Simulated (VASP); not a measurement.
# CuHgPdS (Pmma) in VASP: single point with r2SCAN

Aim: the single point of CuHgPdS with r2SCAN.

Program: VASP 6.6.1. These are calculated values, not measurements. Logs are shortened: lines on timing, memory, paths and dates and some standing lists are left out, and cuts for length are marked.

## 1. The cell of the first run

It takes space group Pmma (No. 51, orthorhombic). The conventional cell has a = 9.304 Å, b = 3.933 Å, c = 8.442 Å, α = 90.00°, β = 90.00°, γ = 90.00°. Within 3.4 Å of Pd (site symmetry mm2) lie 2 Cu at 2.54 Å and 6 Hg at 3.06 to 3.34 Å. Pd (site symmetry mm2) has 2 Cu at 2.22 Å and 2 Hg at 2.80 Å within 2.9 Å. Cu (site symmetry m) has 2 S at 2.18 Å and 2 Pd at 2.22 to 2.54 Å and 1 Cu at 2.93 Å within 3.0 Å. Within 2.9 Å of S (site symmetry m) lie 2 Cu at 2.18 Å and 2 Hg at 2.25 to 2.26 Å. Hg (site symmetry mm2) has 2 S at 2.26 Å and 2 Pd at 2.80 Å within 3.0 Å. Hg (site symmetry 2/m) has 2 S at 2.25 Å and 4 Pd at 3.06 Å and 4 Cu at 3.22 Å and 2 Hg at 3.33 Å within 3.4 Å.

## 2. Single point, r2SCAN

Input file POSCAR:

```
CuHgPdS
1.0
    9.3038450000      0.0000000000      0.0000000000
    0.0000000000      3.9327690000      0.0000000000
    0.0000000000      0.0000000000      8.4419560000
Pd Cu S Hg
4 4 4 4
Direct
    0.2500000000      0.0000000000      0.4623000000
    0.7500000000      0.0000000000      0.5377000000
    0.2500000000      0.0000000000      0.0188000000
    0.7500000000      0.0000000000      0.9812000000
    0.0925000000      0.0000000000      0.2163000000
    0.4075000000      0.0000000000      0.2163000000
    0.5925000000      0.0000000000      0.7837000000
    0.9075000000      0.0000000000      0.7837000000
    0.0078000000      0.5000000000      0.7659000000
    0.4922000000      0.5000000000      0.7659000000
    0.5078000000      0.5000000000      0.2341000000
    0.9922000000      0.5000000000      0.2341000000
    0.2500000000      0.5000000000      0.7821700000
    0.7500000000      0.5000000000      0.2178300000
    0.0000000000      0.5000000000      0.5000000000
    0.5000000000      0.5000000000      0.5000000000
```

Input file INCAR.step1:

```
SYSTEM = CuHgPdS
  ALGO = Normal
  EDIFF = 1E-4
  ENCUT = 520
  GGA = PE
  ISMEAR = 0
  LASPH = .TRUE.
  LCHARG = .FALSE.
  LREAL = Auto
  LUSENCCL = .FALSE.
  LWAVE = .TRUE.
  NBANDS = 92
  NELM = 100
  PREC = Accurate
  SIGMA = 0.2005
```

Input file INCAR.step2:

```
SYSTEM = CuHgPdS
  ALGO = Normal
  EDIFF = 1E-7
  ENCUT = 520
  ISIF = 2
  ISMEAR = 0
  ISTART = 1
  LASPH = .TRUE.
  LCHARG = .FALSE.
  LMIXTAU = .TRUE.
  LREAL = Auto
  LUSENCCL = .FALSE.
  LWAVE = .FALSE.
  METAGGA = R2SCAN
  NBANDS = 92
  NELM = 100
  PREC = Accurate
  SIGMA = 0.2005
```

Input file KPOINTS:

```
k-points
0
G
  4 9 4
  0 0 0
```

Potentials or basis: VASP PAW PBE potentials, release 64 (Pd, Cu, S, Hg).

Command:

```sh
> cat potpaw_PBE.64/Pd/POTCAR potpaw_PBE.64/Cu/POTCAR potpaw_PBE.64/S/POTCAR potpaw_PBE.64/Hg/POTCAR > POTCAR
> cp INCAR.step1 INCAR
> mpirun -np 1 vasp_std > vasp.out
> cp INCAR.step2 INCAR
> mpirun -np 1 vasp_std > vasp.out
```

OUTCAR:

```text
SYSTEM = CuHgPdS
   EDIFF = 1E-7
   ENCUT = 520
   ISIF = 2
   ISMEAR = 0
   ISTART = 1
   LASPH = .TRUE.
   LREAL = Auto
   METAGGA = R2SCAN
   NELM = 100
   PREC = Accurate

 ion  position               nearest neighbor table
   1  0.250  0.000  0.462-   5 2.54   6 2.54  15 3.06  16 3.06  15 3.06  16 3.06  13 3.34  13 3.34

   2  0.750  0.000  0.538-   7 2.54   8 2.54  15 3.06  16 3.06  15 3.06  16 3.06  14 3.34  14 3.34

   3  0.250  0.000  0.019-   5 2.22   6 2.22  13 2.80  13 2.80
   4  0.750  0.000  0.981-   7 2.22   8 2.22  14 2.80  14 2.80
   5  0.093  0.000  0.216-  12 2.18  12 2.18   3 2.22   1 2.54  15 3.22  15 3.22
   6  0.407  0.000  0.216-  11 2.18  11 2.18   3 2.22   1 2.54  16 3.22  16 3.22
   7  0.593  0.000  0.784-  10 2.18  10 2.18   4 2.22   2 2.54  16 3.22  16 3.22
   8  0.907  0.000  0.784-   9 2.18   9 2.18   4 2.22   2 2.54  15 3.22  15 3.22
   9  0.008  0.500  0.766-   8 2.18   8 2.18  15 2.25  13 2.26
  10  0.492  0.500  0.766-   7 2.18   7 2.18  16 2.25  13 2.26
  11  0.508  0.500  0.234-   6 2.18   6 2.18  16 2.25  14 2.26
  12  0.992  0.500  0.234-   5 2.18   5 2.18  15 2.25  14 2.26
  13  0.250  0.500  0.782-   9 2.26  10 2.26   3 2.80   3 2.80  16 3.33  15 3.33   1 3.34   1 3.34

  14  0.750  0.500  0.218-  11 2.26  12 2.26   4 2.80   4 2.80  16 3.33  15 3.33   2 3.34   2 3.34

  15  0.000  0.500  0.500-   9 2.25  12 2.25   1 3.06   2 3.06   1 3.06   2 3.06   5 3.22   8 3.22
                             5 3.22   8 3.22  13 3.33  14 3.33
  16  0.500  0.500  0.500-  10 2.25  11 2.25   1 3.06   2 3.06   1 3.06   2 3.06   6 3.22   7 3.22
                             6 3.22   7 3.22  13 3.33  14 3.33

  LATTYP: Found a simple orthorhombic cell.
 ALAT       =     3.9327690000
 B/A-ratio  =     2.1465679779
 C/A-ratio  =     2.3657237432

  Lattice vectors:

 A1 = (   0.0000000000,   3.9327690000,   0.0000000000)
 A2 = (   0.0000000000,   0.0000000000,   8.4419560000)
 A3 = (   9.3038450000,   0.0000000000,   0.0000000000)

Analysis of symmetry for initial positions (statically):
=====================================================================
 Subroutine PRICEL returns:
 Original cell was already a primitive cell.

 Routine SETGRP: Setting up the symmetry group for a
 simple orthorhombic supercell.

 Subroutine GETGRP returns: Found  8 space group operations
 (whereof  4 operations were pure point group operations)
 out of a pool of  8 trial point group operations.

The static configuration has the point symmetry C_2h.
 The point group associated with its full space group is D_2h.

Analysis of symmetry for dynamics (positions and initial velocities):
=====================================================================
 Subroutine PRICEL returns:
 Original cell was already a primitive cell.

 Routine SETGRP: Setting up the symmetry group for a
 simple orthorhombic supercell.

 Subroutine GETGRP returns: Found  8 space group operations
 (whereof  4 operations were pure point group operations)
 out of a pool of  8 trial point group operations.

The dynamic configuration has the point symmetry C_2h.
 The point group associated with its full space group is D_2h.

 Subroutine INISYM returns: Found  8 space group operations
 (whereof  4 operations are pure point group operations),
 and found     1 'primitive' translations

----------------------------------------------------------------------------------------

                                     Primitive cell

  volume of cell :     308.8901

  direct lattice vectors                    reciprocal lattice vectors
     9.303845000  0.000000000  0.000000000     0.107482444  0.000000000  0.000000000
     0.000000000  3.932769000  0.000000000     0.000000000  0.254273770  0.000000000
     0.000000000  0.000000000  8.441956000     0.000000000  0.000000000  0.118455960

  length of vectors
     9.303845000  3.932769000  8.441956000     0.107482444  0.254273770  0.118455960

  position of ions in fractional coordinates (direct lattice)
     0.250000000  0.000000000  0.462300000
     0.750000000  0.000000000  0.537700000
     0.250000000  0.000000000  0.018800000
     0.750000000  0.000000000  0.981200000
     0.092500000  0.000000000  0.216300000
     0.407500000  0.000000000  0.216300000
[... 8 lines left out ...]
     0.000000000  0.500000000  0.500000000
     0.500000000  0.500000000  0.500000000

  ion indices of the primitive-cell ions
   primitive index   ion index
                 1           1
                 2           2
                 3           3
                 4           4
                 5           5
                 6           6
[... 8 lines left out ...]
                15          15
                16          16

----------------------------------------------------------------------------------------

 KPOINTS: k-points

Automatic generation of k-mesh.
 Grid dimensions read from file:
 generate k-points for:    4    9    4

 Generating k-lattice:

  Cartesian coordinates                     Fractional coordinates (reciprocal lattice)
     0.026870611  0.000000000  0.000000000     0.250000000  0.000000000  0.000000000
     0.000000000  0.028252641  0.000000000     0.000000000  0.111111111  0.000000000
     0.000000000  0.000000000  0.029613990     0.000000000  0.000000000  0.250000000

  Length of vectors
     0.026870611  0.028252641  0.029613990

  Shift w.r.t. Gamma in fractional coordinates (k-lattice)
     0.000000000  0.000000000  0.000000000

 Subroutine IBZKPT returns following result:
 ===========================================

 Found     45 irreducible k-points:

 Following reciprocal coordinates:
            Coordinates               Weight
  0.000000  0.000000  0.000000      1.000000
  0.250000  0.000000  0.000000      2.000000
  0.500000  0.000000  0.000000      1.000000
  0.000000  0.111111  0.000000      2.000000
  0.250000  0.111111  0.000000      4.000000
  0.500000  0.111111  0.000000      2.000000
[... 16 lines left out ...]
  0.250000  0.222222  0.250000      8.000000
  0.500000  0.222222  0.250000      4.000000
 [... further k-points ...]
   k-points           NKPTS =     45   k-points in BZ     NKDIM =     45   number of bands    NBANDS=     92
   number of dos      NEDOS =    301   number of ions     NIONS =     16
   total plane-waves  NPLWV = 134400
   dimension x,y,z NGX =    70 NGY =   30 NGZ =   64
   dimension x,y,z NGXF=   140 NGYF=   60 NGZF=  128
   ions per type =               4   4   4   4
   NGX,Y,Z   is equivalent  to a cutoff of  12.51, 12.68, 12.60 a.u.
   NGXF,Y,Z  is equivalent  to a cutoff of  25.02, 25.36, 25.21 a.u.
 SYSTEM =  CuHgPdS
   PREC   = accura    normal or accurate (medium, high low for compatibility)
   ISTART =      1    job   : 0-new  1-cont  2-samecut
   ICHARG =      0    charge: 1-file 2-atom 10-const
   ISPIN  =      1    spin polarized calculation?
   LNONCOLLINEAR =      F non collinear calculations
   LSORBIT =      F    spin-orbit coupling
   LASPH  =      T    aspherical Exc in radial PAW
   ENCUT  =  520.0 eV  38.22 Ry    6.18 a.u.  17.30  7.31 15.70*2*pi/ulx,y,z
   NELM   =    100;   NELMIN=  2; NELMDL=  0     # of ELM steps
   EDIFF  = 0.1E-06   stopping-criterion for ELM
   LREAL  =      T    real-space projection
   EDIFFG = 0.1E-05   stopping-criterion for IOM
   NSW    =      0    number of steps for IOM
   IBRION =     -1    ionic relax: 0-MD 1-quasi-New 2-CG
   NFREE  =      0    steps in history (QN), initial steepest desc. (CG)
   ISIF   =      2    stress and relaxation
   ISYM   =      2    0-nonsym 1-usesym 2-fastsym
   POTIM  = 0.5000    time-step for ionic-motion
   TEBEG  =    0.0;   TEEND  =   0.0 temperature during run
   PSTRESS=    0.0 pullay stress
   NELECT =     156.0000    total number of electrons
   NUPDOWN=      -1.0000    fix difference up-down
   EMIN   =  10.00;   EMAX   =-10.00  energy-range for DOS
   EFERMI =   0.00;   METHOD = LEGACY
   ISMEAR =     0;   SIGMA  =   0.20  broadening in eV -4-tet -1-fermi 0-gaus
   EFERMI_NEDOS =   21; number of points for ismear=-14 and -15
   IALGO  =     38    algorithm
   IMIX   =      4    mixing-type and parameters
     AMIX     =   0.40;   BMIX     =  1.00
     AMIX_MAG =   1.60;   BMIX_MAG =  1.00
  volume/ion in A,a.u.               =      19.31       130.28
  Fermi-wavevector in a.u.,A,eV,Ry     =   1.303712  2.463659 23.125350  1.699665
  Thomas-Fermi vector in A             =   2.434696
   LORBIT       =      0    0 simple, 1 ext, 2 COOP (PROOUT), +10 PAW based schemes
   METAGGA = R2SCAN    functional components
   LHFCALC =     F    Hartree Fock is set to
   AEXX    =    0.0000 exact exchange contribution
   IVDW    =     0    specifies the selected vdW correction
   LEPSILON=     F    determine dielectric tensor
   LRPA    =     F    only Hartree local field effects (RPA)
 non-spin polarized calculation
 Gauss-broadening in eV      SIGMA  =   0.20
  energy-cutoff  :      520.00
  volume of cell :      308.89
 maximum number of plane-waves:      8355
 NGX is ok and might be reduce to    70

 number of electron     156.0000073 magnetization

 Free energy of the ion-electron system (eV)
  ---------------------------------------------------
  ext. energy  EPLUGINS =         0.00000000
  ---------------------------------------------------
  free energy    TOTEN  =      -356.14812777 eV

  energy without entropy =     -355.98374662  energy(sigma->0) =     -356.06593720

 E-fermi :   5.1002     XC(G=0): -11.2678

 val. band max:        5.0979199871   @ k =   0.5000   0.2222   0.2500
 cond. band min:       5.1166896662   @ k =   0.2500   0.4444   0.5000
 fundamental gap:      0.0187696790
 Fermi energy:         5.1002089758

 k-point     1 :       0.0000    0.0000    0.0000
  band No.  band energies     occupation
      1     -11.6798      2.00000
      2     -11.1988      2.00000
      3     -11.0362      2.00000
      4     -10.4175      2.00000
      5      -5.5587      2.00000
      6      -4.8397      2.00000
[... 82 lines left out ...]
     89       8.9516      0.00000
     90       9.3170      0.00000

 k-point     2 :       0.2500    0.0000    0.0000
  band No.  band energies     occupation
      1     -11.6383      2.00000
      2     -11.3484      2.00000
      3     -10.8702      2.00000
      4     -10.4833      2.00000
      5      -5.4714      2.00000
      6      -4.9978      2.00000
[... 2128 lines left out ...]
     89       9.1460      0.00000
     90       9.1460      0.00000

 [... further k-points ...]

 [bands above 90 left out]

------------------------ aborting loop because EDIFF is reached ----------------------------------------

  FORCE on cell =-STRESS in cart. coord.  units (eV):
  Direction    XX          YY          ZZ          XY          YZ          ZX
  --------------------------------------------------------------------------------------
  -------------------------------------------------------------------------------------
  Total       32.3363819      2.8322581     34.0886837      0.0000000      0.0000000      0.0000000
  in kB      167.7250846     14.6905959    176.8140718      0.0000000      0.0000000      0.0000000
  external PRESSURE =     119.7432508 kB  Pullay stress =       0.0000000 kB

 VOLUME and BASIS-vectors are now :
 -----------------------------------------------------------------------------
  energy-cutoff  :      520.00
  volume of cell :      308.89
      direct lattice vectors                 reciprocal lattice vectors
     9.303845000  0.000000000  0.000000000     0.107482444  0.000000000  0.000000000
     0.000000000  3.932769000  0.000000000     0.000000000  0.254273770  0.000000000
     0.000000000  0.000000000  8.441956000     0.000000000  0.000000000  0.118455960

 POSITION                                       TOTAL-FORCE (eV/Angst)
 -----------------------------------------------------------------------------------
      2.32596      0.00000      3.90272         0.000000      0.000000      0.488069
      6.97788      0.00000      4.53924         0.000000      0.000000     -0.488069
      2.32596      0.00000      0.15871         0.000000      0.000000     -3.703354
      6.97788      0.00000      8.28325         0.000000      0.000000      3.703354
      0.86061      0.00000      1.82600        -1.056372     -0.000000      1.547383
      3.79132      0.00000      1.82600         1.056372     -0.000000      1.547383
[... 8 lines left out ...]
      0.00000      1.96638      4.22098         0.000000      0.000000     -0.000000
      4.65192      1.96638      4.22098         0.000000      0.000000     -0.000000
 -----------------------------------------------------------------------------------
    total drift:                                0.000000     -0.000000     -0.000000

  FREE ENERGIE OF THE ION-ELECTRON SYSTEM (eV)
  ---------------------------------------------------
  free  energy   TOTEN  =      -356.1481277723 eV

  energy  without entropy=     -355.9837466202  energy(sigma->0) =     -356.06593720
```

Wall time 29 min (1 × NVIDIA H100 80GB with 1 thread of AMD EPYC 7R13 (Zen 3), shared host); peak memory 1.9 GiB.

What came out:

```yaml
Free_energy: -356.1481 eV
Pressure: 12.0 GPa
Largest_force: 3.703 eV/Å
Band_gap_on_the_k_mesh: zero (bands 78 and 79 overlap by 0.61 eV)
```

Forces in eV/Å, atoms in the order of the input:
```
Pd   0.000  0.000  0.488
Pd   0.000  0.000 -0.488
Pd   0.000  0.000 -3.703
Pd   0.000  0.000  3.703
Cu  -1.056  0.000  1.547
Cu   1.056  0.000  1.547
Cu  -1.056  0.000 -1.547
Cu   1.056  0.000 -1.547
S   -1.858  0.000  2.254
S    1.858  0.000  2.254
S   -1.858  0.000 -2.254
S    1.858  0.000 -2.254
Hg   0.000  0.000  0.381
Hg   0.000  0.000 -0.381
Hg   0.000  0.000  0.000
Hg   0.000  0.000  0.000
```

Caveat: the stress differs along the axes, from 1 to 18 GPa; the PAW data sets were made with another functional, which shifts forces and pressure a little; spin-orbit coupling is left out, which moves the levels of the heavy elements. With open d or f shells a metallic result of r2SCAN can be an artefact of self-interaction; +U or a hybrid may open a gap.
